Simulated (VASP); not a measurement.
Input of a VASP 6.6.1 run:

File INCAR:

```
PREC = Accurate
ENCUT = 520
EDIFF = 1E-6
ISMEAR = -1
SIGMA = 0.06122561905347299
LREAL = False
LASPH = True
NELM = 80
ALGO = Normal
ISIF = 2
LWAVE = False
LCHARG = True
GGA = PE
LELF = True
LVHAR = True
NBANDS = 10
```

Contents of KPOINTS:

```
regular mesh
0
Gamma
  55 55 55
```

Contents of POSCAR:

```
Fe
1.0
   -1.4068040794      1.4068040794      1.4068040794
    1.4068040794     -1.4068040794      1.4068040794
    1.4068040794      1.4068040794     -1.4068040794
Fe
1
Direct
    0.0000000000      0.0000000000      0.0000000000
```

Potentials or basis: VASP PAW PBE potentials, release 64 (Fe).

Command:

```console
$ cat potpaw_PBE.64/Fe/POTCAR > POTCAR
$ mpirun -np 1 vasp_std > vasp.out
```

Problem. What does it give for the band gap on the k mesh?

Solution. Zero (band 4 reaches 7.02 eV, above the bottom of band 5 at 5.04 eV).

Problem. Estimate the pressure.

Solution. -14.0 GPa.

Caveat: the run has no spin polarisation. Spin polarisation is off, so any magnetic state and its effect on volume and gap are missing.

A run of the PBE single point behind this took 3.7 min of wall time on one MPI rank of Intel Xeon Platinum 8488C (Sapphire Rapids). The host was shared with other jobs.
